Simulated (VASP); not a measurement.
Here is a VASP 6.6.1 calculation.

Contents of INCAR:

```
  ALGO = Normal
  DIPOL = 0.5 0.5 0.696
  EDIFF = 1E-6
  ENCUT = 520
  GGA = PE
  IDIPOL = 3
  ISIF = 2
  ISMEAR = 0
  IVDW = 12
  LASPH = T
  LCHARG = F
  LDIPOL = T
  LREAL = F
  LWAVE = F
  NBANDS = 12
  NELM = 60
  PREC = Accurate
  SIGMA = 0.1
```

KPOINTS

```
k-points
0
Gamma
  3 3 1
```

File POSCAR:

```
N
1.0
    6.3187499463      0.0000000000      0.0000000000
    0.0000000000      6.3187499463      0.0000000000
    0.0000000000      0.0000000000     24.3852499463
N
2
Direct
    0.7872198704      0.2109211595      0.6723463451
    0.7901484663      0.2068889169      0.7186968136
```

Potentials or basis: VASP PAW PBE potentials, release 64 (N).

Run with:

```bash
$ cat potpaw_PBE.64/N/POTCAR > POTCAR
$ mpirun -np 1 vasp_std > vasp.out
```

(1) What does it give for the largest force?

(2) What does it give for the gap between the frontier levels?

Answers

(1) 2.470 eV/Å.

(2) 7.84 eV.

Caveat: the standard files for N, O and F lose accuracy on very short bonds.

The PBE+D3(BJ) single point behind this (2 atoms in its input) took 71 s of wall time on one MPI rank of Intel Xeon 6975P-C (Granite Rapids). The host was shared with other jobs.
